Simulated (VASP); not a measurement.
# SiSeS in VASP: a series of runs

Runs on SiSeS. Level: PBE+D3(BJ). Tasks: single point.

Program: VASP 6.6.1. These are calculated values, not measurements. Logs are shortened: lines on timing, memory, paths and dates and some standing lists are left out, and cuts for length are marked.

### 1 The cell of the first run

The cell holds a slab with vacuum, 6 atoms: a = 3.301 Å, b = 3.301 Å, c = 23.622 Å, α = 90.00°, β = 90.00°, γ = 120.00°.

### 2 Single point, PBE+D3(BJ) (layers slid over each other)

The input, INCAR:

```
SYSTEM = SiSeS
  PREC = Accurate
  ENCUT = 400
  EDIFF = 1E-6
  ISMEAR = 0
  SIGMA = 0.1
  LREAL = .FALSE.
  LASPH = .TRUE.
  NELM = 120
  ALGO = Normal
  ISIF = 2
  LWAVE = .FALSE.
  LCHARG = .FALSE.
  LDIPOL = .TRUE.
  IDIPOL = 3
  DIPOL = 0.5 0.5 0.382
  GGA = PE
  IVDW = 12
  NBANDS = 25
  GGA_COMPAT = .FALSE.
  NELMDL = -8
```

The input, KPOINTS:

```
regular mesh
0
G
  12 12 1
  0 0 0
```

The input, POSCAR:

```
SiSeS
1.0
    3.3009977352      0.0000000000      0.0000000000
   -1.6504988676      2.8587478966      0.0000000000
    0.0000000000      0.0000000000     23.6224289082
Si S Se
2 2 2
Direct
    0.0000000000      0.0000000000      0.2598145224
    1.0000000000      1.0000000000      0.5108985441
    0.3333333333      0.6666666667      0.3200862402
    0.6666666667      0.3333333333      0.5711702620
    0.3333333333      0.6666666667      0.1904969221
    0.6666666667      0.3333333333      0.4415809439
```

Potentials or basis: VASP PAW PBE potentials, release 64 (Si, S, Se).

Command:

```bash
> cat potpaw_PBE.64/Si/POTCAR potpaw_PBE.64/S/POTCAR potpaw_PBE.64/Se/POTCAR > POTCAR
> mpirun -np 1 vasp_std > vasp.out
```

OUTCAR:

```text
SYSTEM = SiSeS
   PREC = Accurate
   ENCUT = 400
   EDIFF = 1E-6
   ISMEAR = 0
   LREAL = .FALSE.
   LASPH = .TRUE.
   NELM = 120
   ISIF = 2
   GGA = PE
   IVDW = 12
   NELMDL = -8
 IVDW          = 12

 ion  position               nearest neighbor table
   1  0.000  0.000  0.260-   3 2.38   3 2.38   3 2.38   5 2.51   5 2.51   5 2.51
   2  0.000  0.000  0.511-   4 2.38   4 2.38   4 2.38   6 2.51   6 2.51   6 2.51
   3  0.333  0.667  0.320-   1 2.38   1 2.38   1 2.38
   4  0.667  0.333  0.571-   2 2.38   2 2.38   2 2.38
   5  0.333  0.667  0.190-   1 2.51   1 2.51   1 2.51
   6  0.667  0.333  0.442-   2 2.51   2 2.51   2 2.51

  LATTYP: Found a hexagonal cell.
 ALAT       =     3.3009977352
 C/A-ratio  =     7.1561481719

  Lattice vectors:

 A1 = (   3.3009977352,   0.0000000000,   0.0000000000)
 A2 = (  -1.6504988676,   2.8587478966,   0.0000000000)
 A3 = (   0.0000000000,   0.0000000000,  23.6224289082)

Analysis of symmetry for initial positions (statically):
=====================================================================
 Subroutine PRICEL returns:
 Original cell was already a primitive cell.

 Routine SETGRP: Setting up the symmetry group for a
 hexagonal supercell.

 Subroutine GETGRP returns: Found  6 space group operations
 (whereof  6 operations were pure point group operations)
 out of a pool of 24 trial point group operations.

The static configuration has the point symmetry C_3v.

Analysis of symmetry for dynamics (positions and initial velocities):
=====================================================================
 Subroutine PRICEL returns:
 Original cell was already a primitive cell.

 Routine SETGRP: Setting up the symmetry group for a
 hexagonal supercell.

 Subroutine GETGRP returns: Found  6 space group operations
 (whereof  6 operations were pure point group operations)
 out of a pool of 24 trial point group operations.

The dynamic configuration has the point symmetry C_3v.

 Subroutine INISYM returns: Found  6 space group operations
 (whereof  6 operations are pure point group operations),
 and found     1 'primitive' translations

----------------------------------------------------------------------------------------

                                     Primitive cell

  volume of cell :     222.9183

  direct lattice vectors                    reciprocal lattice vectors
     3.300997735  0.000000000  0.000000000     0.302938711  0.174901747  0.000000000
    -1.650498868  2.858747897  0.000000000     0.000000000  0.349803493  0.000000000
     0.000000000  0.000000000 23.622428908     0.000000000  0.000000000  0.042332649

  length of vectors
     3.300997735  3.300997735 23.622428908     0.349803493  0.349803493  0.042332649

  position of ions in fractional coordinates (direct lattice)
     0.000000000  0.000000000  0.259814522
     0.000000000  0.000000000  0.510898544
     0.333333333  0.666666667  0.320086240
     0.666666667  0.333333333  0.571170262
     0.333333333  0.666666667  0.190496922
     0.666666667  0.333333333  0.441580944

  ion indices of the primitive-cell ions
   primitive index   ion index
                 1           1
                 2           2
                 3           3
                 4           4
                 5           5
                 6           6

----------------------------------------------------------------------------------------

 KPOINTS: regular mesh

Automatic generation of k-mesh.
 Grid dimensions read from file:
 generate k-points for:   12   12    1

 Generating k-lattice:

  Cartesian coordinates                     Fractional coordinates (reciprocal lattice)
     0.025244893  0.014575146  0.000000000     0.083333333  0.000000000  0.000000000
     0.000000000  0.029150291  0.000000000     0.000000000  0.083333333  0.000000000
     0.000000000  0.000000000  0.042332649     0.000000000  0.000000000  1.000000000

  Length of vectors
     0.029150291  0.029150291  0.042332649

  Shift w.r.t. Gamma in fractional coordinates (k-lattice)
     0.000000000  0.000000000  0.000000000

 Subroutine IBZKPT returns following result:
 ===========================================

 Found     19 irreducible k-points:

 Following reciprocal coordinates:
            Coordinates               Weight
  0.000000  0.000000  0.000000      1.000000
  0.083333  0.000000  0.000000      6.000000
  0.166667  0.000000  0.000000      6.000000
  0.250000  0.000000  0.000000      6.000000
  0.333333  0.000000  0.000000      6.000000
  0.416667 -0.000000  0.000000      6.000000
[... 11 lines left out ...]
  0.333333  0.250000  0.000000     12.000000
  0.333333  0.333333  0.000000      2.000000
   k-points           NKPTS =     19   k-points in BZ     NKDIM =     19   number of bands    NBANDS=     25
   number of dos      NEDOS =    301   number of ions     NIONS =      6
   total plane-waves  NPLWV =  92160
   dimension x,y,z NGX =    24 NGY =   24 NGZ =  160
   dimension x,y,z NGXF=    48 NGYF=   48 NGZF=  320
   ions per type =               2   2   2
   NGX,Y,Z   is equivalent  to a cutoff of  12.09, 12.09, 11.26 a.u.
   NGXF,Y,Z  is equivalent  to a cutoff of  24.17, 24.17, 22.52 a.u.
 SYSTEM =  SiSeS
   PREC   = accura    normal or accurate (medium, high low for compatibility)
   ISTART =      0    job   : 0-new  1-cont  2-samecut
   ICHARG =      2    charge: 1-file 2-atom 10-const
   ISPIN  =      1    spin polarized calculation?
   LNONCOLLINEAR =      F non collinear calculations
   LSORBIT =      F    spin-orbit coupling
   LASPH  =      T    aspherical Exc in radial PAW
   ENCUT  =  400.0 eV  29.40 Ry    5.42 a.u.   5.38  5.38 38.52*2*pi/ulx,y,z
   NELM   =    120;   NELMIN=  2; NELMDL= -8     # of ELM steps
   EDIFF  = 0.1E-05   stopping-criterion for ELM
   LREAL  =      F    real-space projection
[... 7 lines left out ...]
   TEBEG  =    0.0;   TEEND  =   0.0 temperature during run
   PSTRESS=    0.0 pullay stress
   NELECT =      32.0000    total number of electrons
   NUPDOWN=      -1.0000    fix difference up-down
   EMIN   =  10.00;   EMAX   =-10.00  energy-range for DOS
   EFERMI =   0.00;   METHOD = LEGACY
   ISMEAR =     0;   SIGMA  =   0.10  broadening in eV -4-tet -1-fermi 0-gaus
   EFERMI_NEDOS =   21; number of points for ismear=-14 and -15
   IALGO  =     38    algorithm
   IMIX   =      4    mixing-type and parameters
     AMIX     =   0.40;   BMIX     =  1.00
     AMIX_MAG =   1.60;   BMIX_MAG =  1.00
  volume/ion in A,a.u.               =      37.15       250.72
  Fermi-wavevector in a.u.,A,eV,Ry     =   0.857188  1.619851  9.997179  0.734772
  Thomas-Fermi vector in A             =   1.974204
   LORBIT       =      0    0 simple, 1 ext, 2 COOP (PROOUT), +10 PAW based schemes
   GGA     = PE    functional components
   LHFCALC =     F    Hartree Fock is set to
   AEXX    =    0.0000 exact exchange contribution
   IVDW    =    12    specifies the selected vdW correction
   LEPSILON=     F    determine dielectric tensor
   LRPA    =     F    only Hartree local field effects (RPA)
 non-spin polarized calculation
 Gauss-broadening in eV      SIGMA  =   0.10
  energy-cutoff  :      400.00
  volume of cell :      222.92
 maximum number of plane-waves:      4109
 NGX is ok and might be reduce to    24
   NGX = 11   NGY = 11   NGZ = 77

 dipolmoment           0.000000      0.000000     -0.111055 electrons x Angstroem

 number of electron      31.9999996 magnetization

 dipolmoment           0.000000      0.000000      0.012123 electrons x Angstroem

 Free energy of the ion-electron system (eV)
  ---------------------------------------------------
  ext. energy  EPLUGINS =         0.00000000
  ---------------------------------------------------
  free energy    TOTEN  =       -25.93442957 eV

  energy without entropy =      -25.92548681  energy(sigma->0) =      -25.92995819

 E-fermi :   0.7282     XC(G=0):  -5.5817

 val. band max:        0.6219515245   @ k =   0.1667   0.0000   0.0000
 cond. band min:       0.7705073545   @ k =   0.4167   0.0833   0.0000
 fundamental gap:      0.1485558300
 Fermi energy:         0.7281887204

 k-point     1 :       0.0000    0.0000    0.0000
  band No.  band energies     occupation
      1     -15.4374      2.00000
      2     -15.3154      2.00000
      3     -13.5726      2.00000
      4     -13.2988      2.00000
      5      -7.2760      2.00000
      6      -6.4583      2.00000
[... 17 lines left out ...]
     24       5.2522      0.00000
     25       5.5786      0.00000

 k-point     2 :       0.0833    0.0000    0.0000
  band No.  band energies     occupation
      1     -15.3386      2.00000
      2     -15.2171      2.00000
      3     -13.4860      2.00000
      4     -13.2152      2.00000
      5      -7.1980      2.00000
      6      -6.4079      2.00000
[... 17 lines left out ...]
     24       5.4467      0.00000
     25       6.0588      0.00000

 k-point     3 :       0.1667    0.0000    0.0000
  band No.  band energies     occupation
      1     -15.0481      2.00000
      2     -14.9285      2.00000
      3     -13.2338      2.00000
      4     -12.9729      2.00000
      5      -6.9914      2.00000
      6      -6.3118      2.00000
[... 412 lines left out ...]
 k-point    18 :       0.3333    0.2500    0.0000
  band No.  band energies     occupation
      1     -12.9112      2.00000
      2     -12.8686      2.00000
      3     -11.5345      2.00000
      4     -11.4678      2.00000
      5      -8.1495      2.00000
      6      -8.1247      2.00000
[... 17 lines left out ...]
     24       6.8151      0.00000
     25       8.0220      0.00000

 k-point    19 :       0.3333    0.3333    0.0000
  band No.  band energies     occupation
      1     -12.7674      2.00000
      2     -12.7524      2.00000
      3     -11.4186      2.00000
      4     -11.4121      2.00000
      5      -8.1589      2.00000
      6      -8.1114      2.00000
[... 17 lines left out ...]
     24       7.3265      0.00000
     25       8.5655      0.00000

------------------------ aborting loop because EDIFF is reached ----------------------------------------

 vacuum level on the upper side and lower side of the slab       (xc-potential included)        -0.080        -0.291

 Edisp (eV)   -1.90930

 E8    (eV) :    -0.7784

  FORCE on cell =-STRESS in cart. coord.  units (eV):
  Direction    XX          YY          ZZ          XY          YZ          ZX
  --------------------------------------------------------------------------------------
  -------------------------------------------------------------------------------------
  Total       0.38471     0.38471    -0.95473     0.00000     0.00000     0.00000
  in kB       2.76502     2.76502    -6.86193     0.00000     0.00000     0.00000
  external pressure =       -0.44 kB  Pullay stress =        0.00 kB

 VOLUME and BASIS-vectors are now :
 -----------------------------------------------------------------------------
  energy-cutoff  :      400.00
  volume of cell :      222.92
      direct lattice vectors                 reciprocal lattice vectors
     3.300997735  0.000000000  0.000000000     0.302938711  0.174901747  0.000000000
    -1.650498868  2.858747897  0.000000000     0.000000000  0.349803493  0.000000000
     0.000000000  0.000000000 23.622428908     0.000000000  0.000000000  0.042332649

 POSITION                                       TOTAL-FORCE (eV/Angst)
 -----------------------------------------------------------------------------------
      0.00000      0.00000      6.13745         0.000000      0.000000     -0.149411
      0.00000      0.00000     12.06866         0.000000      0.000000     -0.139278
     -0.00000      1.90583      7.56121         0.000000      0.000000     -0.030147
      1.65050      0.95292     13.49243        -0.000000      0.000000     -0.083274
     -0.00000      1.90583      4.50000         0.000000     -0.000000      0.194315
      1.65050      0.95292     10.43121        -0.000000      0.000000      0.207795
 -----------------------------------------------------------------------------------
    total drift:                               -0.000000     -0.000000     -0.000185

  FREE ENERGIE OF THE ION-ELECTRON SYSTEM (eV)
  ---------------------------------------------------
  free  energy   TOTEN  =       -27.8437269524 eV

  energy  without entropy=      -27.8347841914  energy(sigma->0) =      -27.83925557

 vacuum level on the upper side and lower side of the slab         5.775         5.572
```

Wall time 2.4 min (1 thread of Intel Xeon 8481C, shared host); peak memory 0.31 GiB.

What came out:

* Free energy: -27.8437 eV
* Largest force: 0.208 eV/Å
* Band gap on the k mesh: zero (bands 16 and 17 overlap by 0.69 eV)
* Dispersion energy per atom: -0.318 eV

Forces in eV/Å, atoms in the order of the input:
```
Si   0.000  0.000 -0.149
Si   0.000  0.000 -0.139
S    0.000  0.000 -0.030
S    0.000  0.000 -0.083
Se   0.000  0.000  0.194
Se   0.000  0.000  0.208
```

Caveat: the cell differs from its parent crystal (layers slid over each other).

(Part 1 of 2 ends here.)

The gap in the log of VASP goes by the Fermi energy; the results here count the filled bands.